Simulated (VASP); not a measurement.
Input of a VASP 6.6.1 run:

INCAR

```
ALGO = Normal ; EDIFF = 1E-6
ENCUT = 650 ; GGA = PS
GGA_COMPAT = F ; ISIF = 2
ISMEAR = -1 ; ISYM = -1
LASPH = T ; LCHARG = F
LMAXMIX = 6 ; LREAL = Auto
LWAVE = F ; NBANDS = 196
NELECT = 338.0 ; NELM = 200
PREC = Accurate ; SIGMA = 0.05
```

File KPOINTS:

```
explicit points
1
Reciprocal
  0.25000000   0.25000000   0.25000000 1
```

File POSCAR:

```
LiLa8Ga8O24
1.0
    7.7293080000      0.0000000000      0.0000000000
    0.0000000000      7.7293080000      0.0000000000
    0.0000000000      0.0000000000      7.7293080000
La Ga O Li
8 8 24 1
Direct
    0.9878690000      0.0075000000      0.0214250000
    0.9921940000      0.0270580000      0.5107280000
    0.9853700000      0.5099060000      0.0112950000
    0.9877500000      0.5204500000      0.5135970000
    0.4911970000      0.9882090000      0.9756700000
    0.5120150000      0.9395360000      0.4788350000
    0.4904990000      0.4934600000      0.9836590000
    0.4972400000      0.5002860000      0.4781660000
    0.2379640000      0.2521970000      0.2481040000
    0.2245200000      0.2622410000      0.7696970000
    0.2392890000      0.7507110000      0.2437220000
    0.2391100000      0.7580930000      0.7453260000
    0.7341320000      0.2477480000      0.2531090000
    0.7348400000      0.2528660000      0.7485980000
    0.7471030000      0.7452230000      0.2398850000
    0.7475880000      0.7521130000      0.7507400000
    0.2834750000      0.2161620000      0.0039410000
    0.2156760000      0.7964400000      0.9942300000
    0.2736310000      0.7134860000      0.4951730000
    0.6890810000      0.2276270000      0.0006960000
    0.7840990000      0.2794370000      0.5021430000
    0.7735150000      0.7760880000      0.9964560000
    0.7207730000      0.7184870000      0.4938230000
    0.9874850000      0.2721850000      0.2062100000
    0.9845460000      0.2116490000      0.7929550000
    0.9928550000      0.7111640000      0.2646820000
    0.9934380000      0.7905390000      0.7106210000
    0.4838930000      0.2183690000      0.3212370000
    0.4832060000      0.3045150000      0.7173340000
    0.4935030000      0.7766170000      0.2157390000
    0.4916830000      0.7256810000      0.7688870000
    0.2080450000      0.0009980000      0.2878150000
    0.2843380000      0.0152820000      0.6983220000
    0.2773690000      0.4994230000      0.2117690000
    0.1982640000      0.5081850000      0.7901390000
    0.7723590000      0.9979390000      0.2750700000
    0.7021540000      0.0010490000      0.7209240000
    0.7026060000      0.4961650000      0.2218790000
    0.7779330000      0.5038140000      0.7751280000
    0.1854080000      0.2958110000      0.5033200000
    0.3752120000      0.1921800000      0.5406480000
```

Potentials or basis: VASP PAW PBE potentials, release 64 (La, Ga_d, O, Li_sv).

Command:

```sh
$ cat potpaw_PBE.64/La/POTCAR potpaw_PBE.64/Ga_d/POTCAR potpaw_PBE.64/O/POTCAR potpaw_PBE.64/Li_sv/POTCAR > POTCAR
$ mpirun -np 1 vasp_std > vasp.out
```

Predict the largest force.

0.086 eV/Å.

Forces on the atoms (eV/Å):
```
La  -0.001  0.001 -0.003
La  -0.002  0.001  0.002
La   0.000 -0.003 -0.004
La   0.001 -0.003 -0.003
La   0.000  0.005 -0.001
La  -0.010  0.015  0.012
La   0.002 -0.002 -0.001
La   0.002  0.004 -0.003
Ga   0.001  0.000 -0.014
Ga  -0.014  0.006  0.025
Ga  -0.004  0.002  0.002
Ga  -0.005  0.003 -0.006
Ga  -0.008  0.000  0.001
Ga  -0.001  0.001 -0.003
Ga   0.007 -0.003 -0.009
Ga   0.004  0.001  0.006
O    0.016 -0.014  0.005
O   -0.009  0.013  0.003
O    0.014 -0.010 -0.001
O   -0.018 -0.008 -0.001
O    0.017  0.005  0.002
O    0.010  0.010  0.006
O   -0.011 -0.012 -0.001
O    0.002  0.008 -0.018
O    0.001 -0.017  0.012
O    0.005 -0.013  0.006
O    0.004  0.013 -0.015
O    0.018  0.004 -0.008
O    0.018  0.035  0.019
O   -0.005  0.007 -0.016
O   -0.001 -0.010  0.007
O   -0.014 -0.004  0.006
O    0.004 -0.019  0.003
O    0.012  0.000 -0.012
O   -0.016  0.002  0.010
O    0.011  0.000  0.004
O   -0.013  0.004 -0.001
O   -0.014  0.000 -0.008
O    0.014 -0.002  0.007
O   -0.074  0.043 -0.007
Li   0.057 -0.062 -0.008
```

Caveat: the cell carries a net charge on a neutralising background, which shifts energy and pressure; the PAW data sets were made with another functional, which shifts forces and pressure a little.

Run time: the PBEsol single point behind this (41 atoms in its input) took 16 min of wall time on one MPI rank of Intel Xeon Platinum 8259CL (Skylake/Cascade Lake). The host was shared with other jobs, which can slow a run.
